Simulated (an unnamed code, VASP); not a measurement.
## One calculation of GaP, two programs

```
P Ga
1.0
     3.89267    0.00000    0.00000
    -1.94634    3.37116    0.00000
     0.00000    0.00000   17.32966
P Ga
4 4
Direct
  0.00000 0.00000 0.20197
  0.33333 0.66667 0.38537
  0.66667 0.33333 0.56878
  0.00000 0.00000 0.75218
  0.33333 0.66667 0.24782
  0.66667 0.33333 0.43122
  0.00000 0.00000 0.61463
  0.33333 0.66667 0.79803
```

Alike in both runs: task single point; functional PBE; k mesh 9 × 9 × 1; occupations gaussian, width 0.05 eV; no spin polarisation.

|  | VASP | unnamed code |
| --- | --- | --- |
| version | VASP 6.6.1 | unnamed code |
| potentials or method | VASP PAW PBE potentials, release 64 (P, Ga_d) | scalar-relativistic, plane waves, PAW |
| plane-wave cutoff (eV) | 520 | 420 |
| valence electrons in the cell | 72 | 72 |

```csv
,VASP,unnamed code,unnamed code less VASP
gap on the k mesh at the Fermi level (eV),none,none,-
rms of the force components (eV/Å),0.262,0.262,-0.0006
```

A gap of «none» marks a metal or a gap that the smearing closes. The unnamed code's warnings: vacuum density over bound.

Run times:

- unnamed code: 14 s of wall time on 1 thread of an Arm Neoverse V1, started by `dft run input.yaml --threads 1 --pin off --max-ram 2560MiB --backend cpu --events-out ev --progress --plain --runs-dir out`.

Each time is that of a single run on a shared host, so it is rough. A run may also have computed things that aren't shown. The unnamed code was a development build.
